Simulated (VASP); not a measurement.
# Te (P3_121) in VASP: a series of runs

Aim: see how the results for Te move with the level of theory and the settings. Levels: PBE+D3(BJ), PBE+D4. Tasks: single point, relaxation of cell and atoms.

Everything below comes from runs of VASP 6.6.1. Logs are shortened: lines on timing, memory, paths and dates and some standing lists are left out, and cuts for length are marked.

### 1 The cell of the first run

It takes space group P3_121 (No. 152, trigonal). The conventional cell has a = 4.322 Å, b = 4.322 Å, c = 5.963 Å, α = 90.00°, β = 90.00°, γ = 120.00°. Within 3.8 Å of Te (site symmetry 2) lie 6 Te at 2.91 to 3.35 Å.

### 2 Single point, PBE+D3(BJ)

INCAR reads:

```
SYSTEM = Te
  PREC = Accurate
  ENCUT = 520
  EDIFF = 1E-7
  ISMEAR = -1
  SIGMA = 0.05
  LREAL = .False.
  LASPH = .True.
  NELM = 60
  ALGO = Normal
  ISIF = 2
  LWAVE = .False.
  LCHARG = .False.
  GGA = PE
  IVDW = 12
  NBANDS = 16
```

KPOINTS reads:

```
Automatic mesh
0
Gamma
  7 7 5
  0 0 0
```

POSCAR reads:

```
Te
1.0
    4.3223878216      0.0000000000      0.0000000000
   -2.1611939108      3.7432976585      0.0000000000
    0.0000000000      0.0000000000      5.9627936553
Te
3
Direct
    0.7157311482      0.7157311482      0.0000000000
    0.0000000000      0.2842688518      0.6666666667
    0.2842688518      0.0000000000      0.3333333333
```

Potentials or basis: VASP PAW PBE potentials, release 64 (Te).

The run is started by

```sh
> cat potpaw_PBE.64/Te/POTCAR > POTCAR
> mpirun -np 1 vasp_std > vasp.out
```

OUTCAR:

```text
SYSTEM = Te
   PREC = Accurate
   ENCUT = 520
   EDIFF = 1E-7
   ISMEAR = -1
   LREAL = .False.
   LASPH = .True.
   NELM = 60
   ISIF = 2
   GGA = PE
   IVDW = 12
 IVDW          = 12

 ion  position               nearest neighbor table
   1  0.716  0.716  0.000-   2 2.91   3 2.91   3 3.35   2 3.35   2 3.35   3 3.35
   2  0.000  0.284  0.667-   1 2.91   3 2.91   1 3.35   1 3.35   3 3.35   3 3.35
   3  0.284  0.000  0.333-   1 2.91   2 2.91   1 3.35   1 3.35   2 3.35   2 3.35

  LATTYP: Found a hexagonal cell.
 ALAT       =     4.3223878216
 C/A-ratio  =     1.3795138015

  Lattice vectors:

 A1 = (   4.3223878216,   0.0000000000,   0.0000000000)
 A2 = (  -2.1611939108,   3.7432976585,   0.0000000000)
 A3 = (   0.0000000000,   0.0000000000,   5.9627936553)

Analysis of symmetry for initial positions (statically):
=====================================================================
 Subroutine PRICEL returns:
 Original cell was already a primitive cell.

 Routine SETGRP: Setting up the symmetry group for a
 hexagonal supercell.

 Subroutine GETGRP returns: Found  6 space group operations
 (whereof  2 operations were pure point group operations)
 out of a pool of 24 trial point group operations.

The static configuration has the point symmetry C_2 .
 The point group associated with its full space group is D_3 .

Analysis of symmetry for dynamics (positions and initial velocities):
=====================================================================
 Subroutine PRICEL returns:
 Original cell was already a primitive cell.

 Routine SETGRP: Setting up the symmetry group for a
 hexagonal supercell.

 Subroutine GETGRP returns: Found  6 space group operations
 (whereof  2 operations were pure point group operations)
 out of a pool of 24 trial point group operations.

The dynamic configuration has the point symmetry C_2 .
 The point group associated with its full space group is D_3 .

 Subroutine INISYM returns: Found  6 space group operations
 (whereof  2 operations are pure point group operations),
 and found     1 'primitive' translations

----------------------------------------------------------------------------------------

                                     Primitive cell

  volume of cell :      96.4779

  direct lattice vectors                    reciprocal lattice vectors
     4.322387822  0.000000000  0.000000000     0.231353604  0.133572065  0.000000000
    -2.161193911  3.743297658  0.000000000     0.000000000  0.267144131  0.000000000
     0.000000000  0.000000000  5.962793655     0.000000000  0.000000000  0.167706625

  length of vectors
     4.322387822  4.322387822  5.962793655     0.267144131  0.267144131  0.167706625

  position of ions in fractional coordinates (direct lattice)
     0.715731148  0.715731148  0.000000000
     0.000000000  0.284268852  0.666666667
     0.284268852  0.000000000  0.333333333

  ion indices of the primitive-cell ions
   primitive index   ion index
                 1           1
                 2           2
                 3           3

----------------------------------------------------------------------------------------

 KPOINTS: Automatic mesh

Automatic generation of k-mesh.
 Grid dimensions read from file:
 generate k-points for:    7    7    5

 Generating k-lattice:

  Cartesian coordinates                     Fractional coordinates (reciprocal lattice)
     0.033050515  0.019081724  0.000000000     0.142857143  0.000000000  0.000000000
     0.000000000  0.038163447  0.000000000     0.000000000  0.142857143  0.000000000
     0.000000000  0.000000000  0.033541325     0.000000000  0.000000000  0.200000000

  Length of vectors
     0.038163447  0.038163447  0.033541325

  Shift w.r.t. Gamma in fractional coordinates (k-lattice)
     0.000000000  0.000000000  0.000000000

 Subroutine IBZKPT returns following result:
 ===========================================

 Found     32 irreducible k-points:

 Following reciprocal coordinates:
            Coordinates               Weight
  0.000000  0.000000  0.000000      1.000000
  0.142857  0.000000  0.000000      6.000000
  0.285714 -0.000000  0.000000      6.000000
  0.428571  0.000000  0.000000      6.000000
  0.142857  0.142857  0.000000      6.000000
  0.285714  0.142857  0.000000     12.000000
[... 16 lines left out ...]
  0.000000  0.142857  0.400000      6.000000
  0.285714 -0.000000  0.400000      6.000000
 [... further k-points ...]
   k-points           NKPTS =     32   k-points in BZ     NKDIM =     32   number of bands    NBANDS=     16
   number of dos      NEDOS =    301   number of ions     NIONS =      3
   total plane-waves  NPLWV =  49152
   dimension x,y,z NGX =    32 NGY =   32 NGZ =   48
   dimension x,y,z NGXF=    64 NGYF=   64 NGZF=   96
   ions per type =               3
   NGX,Y,Z   is equivalent  to a cutoff of  12.31, 12.31, 13.38 a.u.
   NGXF,Y,Z  is equivalent  to a cutoff of  24.62, 24.62, 26.77 a.u.
 SYSTEM =  Te
   PREC   = accura    normal or accurate (medium, high low for compatibility)
   ISTART =      0    job   : 0-new  1-cont  2-samecut
   ICHARG =      2    charge: 1-file 2-atom 10-const
   ISPIN  =      1    spin polarized calculation?
   LNONCOLLINEAR =      F non collinear calculations
   LSORBIT =      F    spin-orbit coupling
   LASPH  =      T    aspherical Exc in radial PAW
   ENCUT  =  520.0 eV  38.22 Ry    6.18 a.u.   8.04  8.04 11.09*2*pi/ulx,y,z
   NELM   =     60;   NELMIN=  2; NELMDL= -5     # of ELM steps
   EDIFF  = 0.1E-06   stopping-criterion for ELM
   LREAL  =      F    real-space projection
   EDIFFG = 0.1E-05   stopping-criterion for IOM
   NSW    =      0    number of steps for IOM
   IBRION =     -1    ionic relax: 0-MD 1-quasi-New 2-CG
   NFREE  =      0    steps in history (QN), initial steepest desc. (CG)
   ISIF   =      2    stress and relaxation
   ISYM   =      2    0-nonsym 1-usesym 2-fastsym
   POTIM  = 0.5000    time-step for ionic-motion
   TEBEG  =    0.0;   TEEND  =   0.0 temperature during run
   PSTRESS=    0.0 pullay stress
   NELECT =      18.0000    total number of electrons
   NUPDOWN=      -1.0000    fix difference up-down
   EMIN   =  10.00;   EMAX   =-10.00  energy-range for DOS
   EFERMI =   0.00;   METHOD = LEGACY
   ISMEAR =    -1;   SIGMA  =   0.05  broadening in eV -4-tet -1-fermi 0-gaus
   EFERMI_NEDOS =   21; number of points for ismear=-14 and -15
   IALGO  =     38    algorithm
   IMIX   =      4    mixing-type and parameters
     AMIX     =   0.40;   BMIX     =  1.00
     AMIX_MAG =   1.60;   BMIX_MAG =  1.00
  volume/ion in A,a.u.               =      32.16       217.02
  Fermi-wavevector in a.u.,A,eV,Ry     =   0.935455  1.767754 11.906140  0.875077
  Thomas-Fermi vector in A             =   2.062364
   LORBIT       =      0    0 simple, 1 ext, 2 COOP (PROOUT), +10 PAW based schemes
   GGA     = PE    functional components
   LHFCALC =     F    Hartree Fock is set to
   AEXX    =    0.0000 exact exchange contribution
   IVDW    =    12    specifies the selected vdW correction
   LEPSILON=     F    determine dielectric tensor
   LRPA    =     F    only Hartree local field effects (RPA)
 non-spin polarized calculation
  energy-cutoff  :      520.00
  volume of cell :       96.48
 maximum number of plane-waves:      2616
   NGX = 17   NGY = 17   NGZ = 23

 number of electron      17.9999998 magnetization

 Free energy of the ion-electron system (eV)
  ---------------------------------------------------
  ext. energy  EPLUGINS =         0.00000000
  ---------------------------------------------------
  free energy    TOTEN  =        -9.37596042 eV

  energy without entropy =       -9.37565073  energy(sigma->0) =       -9.37580557

 E-fermi :   6.7378     XC(G=0):  -9.3365

 val. band max:        6.4674880853   @ k =   0.2857   0.2857   0.4000
 cond. band min:       6.9574059985   @ k =   0.0000   0.0000   0.4000
 fundamental gap:      0.4899179132
 Fermi energy:         6.7377599666

 k-point     1 :       0.0000    0.0000    0.0000
  band No.  band energies     occupation
      1      -7.2190      2.00000
      2      -3.8469      2.00000
      3      -3.8469      2.00000
      4       3.7162      2.00000
      5       4.0659      2.00000
      6       4.0659      2.00000
[... 8 lines left out ...]
     15      12.7770      0.00000
     16      12.7770      0.00000

 k-point     2 :       0.1429    0.0000    0.0000
  band No.  band energies     occupation
      1      -7.0571      2.00000
      2      -3.8709      2.00000
      3      -3.7941      2.00000
      4       2.6017      2.00000
      5       3.2801      2.00000
      6       3.5924      2.00000
[... 8 lines left out ...]
     15      12.7005      0.00000
     16      13.1141      0.00000

 k-point     3 :       0.2857   -0.0000    0.0000
  band No.  band energies     occupation
      1      -6.5990      2.00000
      2      -4.0895      2.00000
      3      -3.6563      2.00000
      4       1.6470      2.00000
      5       2.4200      2.00000
      6       3.0156      2.00000
[... 8 lines left out ...]
     15      13.3569      0.00000
     16      14.2185      0.00000

 k-point     4 :       0.4286    0.0000    0.0000
  band No.  band energies     occupation
      1      -5.9981      2.00000
      2      -4.5920      2.00000
      3      -3.5272      2.00000
      4       1.5508      2.00000
      5       1.9975      2.00000
      6       2.6913      2.00000
[... 8 lines left out ...]
     15      14.9523      0.00000
     16      15.4168      0.00000

 k-point     5 :       0.1429    0.1429    0.0000
  band No.  band energies     occupation
      1      -6.7458      2.00000
      2      -3.9397      2.00000
      3      -3.7577      2.00000
      4       1.9535      2.00000
      5       2.2223      2.00000
      6       3.7499      2.00000
[... 8 lines left out ...]
     15      13.3025      0.00000
     16      13.9818      0.00000

 k-point     6 :       0.2857    0.1429    0.0000
  band No.  band energies     occupation
      1      -6.1943      2.00000
      2      -4.2658      2.00000
      3      -3.7248      2.00000
      4       1.6054      2.00000
      5       1.8905      2.00000
      6       3.1281      2.00000
[... 8 lines left out ...]
     15      14.2900      0.00000
     16      15.2778      0.00000
[... 267 lines left out ...]
 k-point    21 :       0.0000    0.0000    0.4000
  band No.  band energies     occupation
      1      -6.6410      2.00000
      2      -5.9350      2.00000
      3      -1.7252      2.00000
      4       2.6910      2.00000
      5       3.9180      2.00000
      6       4.0706      2.00000
[... 8 lines left out ...]
     15      11.8675      0.00000
     16      13.8548      0.00000

 k-point    22 :       0.1429    0.0000    0.4000
  band No.  band energies     occupation
      1      -6.4960      2.00000
      2      -5.8010      2.00000
      3      -2.0321      2.00000
      4       2.6497      2.00000
      5       3.7169      2.00000
      6       3.9402      2.00000
[... 8 lines left out ...]
     15      12.1749      0.00000
     16      13.0643      0.00000

 k-point    23 :       0.0000    0.1429    0.4000
  band No.  band energies     occupation
      1      -6.4891      2.00000
      2      -5.8139      2.00000
      3      -1.9974      2.00000
      4       2.5398      2.00000
      5       3.2826      2.00000
      6       3.8419      2.00000
[... 8 lines left out ...]
     15      12.4598      0.00000
     16      13.3671      0.00000

 k-point    24 :       0.2857   -0.0000    0.4000
  band No.  band energies     occupation
      1      -6.1156      2.00000
      2      -5.4148      2.00000
      3      -2.8324      2.00000
      4       2.0261      2.00000
      5       3.1608      2.00000
      6       3.3304      2.00000
[... 8 lines left out ...]
     15      12.6022      0.00000
     16      13.3092      0.00000

 [... further k-points ...]

------------------------ aborting loop because EDIFF is reached ----------------------------------------

 Edisp (eV)   -1.36723

 E8    (eV) :    -0.6281

  FORCE on cell =-STRESS in cart. coord.  units (eV):
  Direction    XX          YY          ZZ          XY          YZ          ZX
  --------------------------------------------------------------------------------------
  -------------------------------------------------------------------------------------
  Total      -0.01977    -0.01977     0.00813    -0.00000     0.00000     0.00000
  in kB      -0.32839    -0.32839     0.13496    -0.00000     0.00000     0.00000
  external pressure =       -0.17 kB  Pullay stress =        0.00 kB

 VOLUME and BASIS-vectors are now :
 -----------------------------------------------------------------------------
  energy-cutoff  :      520.00
  volume of cell :       96.48
      direct lattice vectors                 reciprocal lattice vectors
     4.322387822  0.000000000  0.000000000     0.231353604  0.133572065  0.000000000
    -2.161193911  3.743297658  0.000000000     0.000000000  0.267144131  0.000000000
     0.000000000  0.000000000  5.962793655     0.000000000  0.000000000  0.167706625

 POSITION                                       TOTAL-FORCE (eV/Angst)
 -----------------------------------------------------------------------------------
      1.54683      2.67919      0.00000        -0.005649     -0.009785      0.000000
     -0.61436      1.06410      3.97520        -0.005649      0.009785      0.000000
      1.22872      0.00000      1.98760         0.011298      0.000000      0.000000
 -----------------------------------------------------------------------------------
    total drift:                                0.000000      0.000000      0.000000

  FREE ENERGIE OF THE ION-ELECTRON SYSTEM (eV)
  ---------------------------------------------------
  free  energy   TOTEN  =       -10.7431921578 eV

  energy  without entropy=      -10.7428824701  energy(sigma->0) =      -10.74303731
```

Wall time 26 s (1 thread of Intel Xeon Platinum 8488C (Sapphire Rapids), shared host); peak memory 0.23 GiB.

What came out:

* Free energy: -10.7432 eV
* Pressure: 0.0 GPa
* Largest force: 0.011 eV/Å
* Band gap on the k mesh: 0.49 eV (least direct gap 0.63 eV)
* Dispersion energy per atom: -0.456 eV

Forces on the atoms (eV/Å):
```
Te  -0.006 -0.010  0.000
Te  -0.006  0.010  0.000
Te   0.011  0.000  0.000
```

Levels at points of the mesh, in eV from the valence-band top:
```csv
k point,band 7,band 8,band 9,band 10,band 11,band 12
"(0.00, 0.00, 0.00)",-1.58,-1.58,-0.95,1.18,1.18,1.88
```

Caveat: spin-orbit coupling is left out, which moves the levels of the heavy elements.

### 3 Single point, PBE+D4

This run uses another cell than the first one, of 32.09 Å³/atom.

INCAR reads:

```
SYSTEM = Te
ALGO     = Normal         ! electronic algorithm
EDIFF    = 1E-7           ! SCF threshold, eV
ENCUT    = 520            ! plane-wave cutoff, eV
GGA      = PE             ! functional
ISIF     = 2              ! what is computed and relaxed
ISMEAR   = -1             ! smearing method
IVDW     = 13             ! dispersion correction
LASPH    = .TRUE.         ! aspherical terms in the spheres
LCHARG   = .TRUE.         ! write CHGCAR
LELF     = .TRUE.         ! ELF
LREAL    = .FALSE.        ! projectors in reciprocal space
LVHAR    = .TRUE.       
LWAVE    = .FALSE.        ! write WAVECAR
NBANDS   = 16             ! bands
NELM     = 80             ! most SCF steps
PREC     = Accurate       ! precision mode
SIGMA    = 0.05           ! smearing width, eV
```

KPOINTS reads:

```
k-points
0
G
  7 7 5
  0 0 0
```

POSCAR reads:

```
Te
1.0
    4.3169069577      0.0000000000      0.0000000000
   -2.1584534789      3.7385510912      0.0000000000
    0.0000000000      0.0000000000      5.9644188904
Te
3
Direct
    0.7153303662      0.7153303662      0.0000000000
    0.0000000000      0.2846696338      0.6666666667
    0.2846696338      0.0000000000      0.3333333333
```

Potentials or basis: VASP PAW PBE potentials, release 64 (Te).

The run is started by

```sh
> cat potpaw_PBE.64/Te/POTCAR > POTCAR
> mpirun -np 1 vasp_std > vasp.out
```

Run time: 29 s. Hardware: 1 thread of Intel Xeon Platinum 8488C (Sapphire Rapids), shared host; peak memory 0.22 GiB.

Results (log left out):

- Free energy: -10.8760 eV
- Pressure: 0.0 GPa
- Largest force: 0.010 eV/Å
- Band gap on the k mesh: 0.49 eV (least direct gap 0.62 eV)
- Dispersion energy per atom: -0.501 eV

Forces in eV/Å, atoms in the order of the input:
```
Te  -0.005 -0.009  0.000
Te  -0.005  0.009  0.000
Te   0.010  0.000  0.000
```

Levels at points of the mesh, in eV from the valence-band top:
```csv
k point,band 5,band 6,band 7,band 8,band 9,band 10,band 11,band 12,band 13,band 14
"(0.00, 0.00, 0.00)",-2.39,-2.39,-1.58,-1.58,-0.95,1.19,1.19,1.88,5.06,5.06
```

Caveat: spin-orbit coupling is left out, which moves the levels of the heavy elements. A k mesh can miss the band edges.

### 4 Relaxation of cell and atoms, PBE+D3(BJ)

This run uses another cell than the first one, of 33.93 Å³/atom.

INCAR reads:

```
ALGO = Normal ; EDIFF = 1E-6
EDIFFG = -0.01 ; ENCUT = 600
GGA = PE ; IBRION = 2
ISIF = 3 ; ISMEAR = -1
IVDW = 12 ; LASPH = True
LCHARG = False ; LREAL = False
LWAVE = False ; NELM = 100
NSW = 60 ; PREC = Accurate
SIGMA = 0.05
```

KPOINTS reads:

```
k-points
0
Gamma
  7 7 5
```

POSCAR reads:

```
Te
1.0
    4.4540000000      0.0000000000      0.0000000000
   -2.2270000000      3.8572771485      0.0000000000
    0.0000000000      0.0000000000      5.9240000000
Te
3
Direct
    0.7310000000      0.7310000000      0.0000000000
    0.0000000000      0.2690000000      0.6666666667
    0.2690000000      0.0000000000      0.3333333333
```

The run is started by

```sh
> cat potpaw_PBE.64/Te/POTCAR > POTCAR
> mpirun -np 1 vasp_std > vasp.out
```

Run time: 2.5 min. Hardware: 1 thread of Intel Xeon Platinum 8488C (Sapphire Rapids), shared host; peak memory 0.28 GiB.

Results (log left out):

```
Free energy                           : -10.7435 eV
Relaxed volume                        : 32.11 Å³/atom
Relaxed cell                          : a = 4.318 Å, b = 4.318 Å, c = 5.967 Å, α = 90.00°, β = 90.00°, γ = 120.00°
Space group after relaxing (to 0.1 Å) : P3_121 (No. 152)
Energy gained by relaxing             : 11.8 meV/atom
Ionic steps                           : 11
Pressure after relaxing               : 0.0 GPa
Largest force after relaxing          : 0.009 eV/Å
Band gap on the k mesh                : 0.49 eV (least direct gap 0.62 eV)
Dispersion energy per atom            : -0.456 eV
```

Forces in eV/Å, atoms in the order of the input:
```
Te  -0.004 -0.008  0.000
Te  -0.004  0.008  0.000
Te   0.009  0.000  0.000
```

Step by step:
| step | energy change (eV) | largest force (eV/Å) | pressure (GPa) | volume (Å³) |
| --- | --- | --- | --- | --- |
| 1 | 0.0000 | 0.1637 | -0.72 | 101.78 |
| 2 | -0.0103 | 0.2273 | 0.11 | 99.53 |
| 3 | -0.0116 | 0.2591 | 0.58 | 98.39 |
| 4 | -0.0182 | 0.2195 | 0.52 | 97.97 |
| 5 | -0.0312 | 0.1143 | 0.38 | 96.71 |
| 6 | -0.0279 | 0.0450 | 0.43 | 94.15 |
| 7 | -0.0344 | 0.0413 | 0.36 | 95.62 |
| 8 | -0.0351 | 0.0108 | -0.11 | 96.52 |
| 9 | -0.0351 | 0.0172 | -0.01 | 96.33 |
| 10 | -0.0352 | 0.0151 | -0.01 | 96.33 |
| 11 | -0.0354 | 0.0089 | 0.01 | 96.33 |

Final structure:
```
CELL_PARAMETERS angstrom
4.31757 0.00000 0.00000
-2.15879 3.73913 0.00000
0.00000 0.00000 5.96721
ATOMIC_POSITIONS crystal
Te 0.71539 0.71539 0.00000
Te 0.00000 0.28461 0.66667
Te 0.28461 0.00000 0.33333
```

Levels at points of the mesh, in eV from the valence-band top:
| k point | band 7 | band 8 | band 9 | band 10 | band 11 | band 12 |
| --- | --- | --- | --- | --- | --- | --- |
| (0.00, 0.00, 0.00) | -1.58 | -1.58 | -0.95 | 1.19 | 1.19 | 1.89 |

Caveat: spin-orbit coupling is left out, which moves the levels of the heavy elements. A k mesh can miss the band edges.

### 5 The runs side by side

| task | level | cell | cutoff (eV) | gap on the mesh (eV) | pressure (GPa) | largest force (eV/Å) |
| --- | --- | --- | --- | --- | --- | --- |
| single point | PBE+D3(BJ) | a = 4.322, b = 4.322, c = 5.963 Å, angles 90.0, 90.0, 120.0°, 3 atoms, atomic positions A | 520 | 0.49 | 0.0 | 0.01 |
| single point | PBE+D4 | a = 4.317, b = 4.317, c = 5.964 Å, angles 90.0, 90.0, 120.0°, 3 atoms, atomic positions B | 520 | 0.49 | 0.0 | 0.01 |
| relaxation of cell and atoms | PBE+D3(BJ) | relaxed from a = 4.454, b = 4.454, c = 5.924 Å, angles 90.0, 90.0, 120.0°, 3 atoms, atomic positions C | 600 | 0.49 | 0.0 | 0.01 |

Alike in all rows: potentials or basis VASP PAW PBE potentials, release 64 (Te); no spin polarisation; k mesh 7 × 7 × 5; smearing fermi-dirac 0.05 eV.

Caveats: spin-orbit coupling is left out, which moves the levels of the heavy elements.

Total energies depend on the potentials used, so only differences within one code and one set of settings carry meaning.
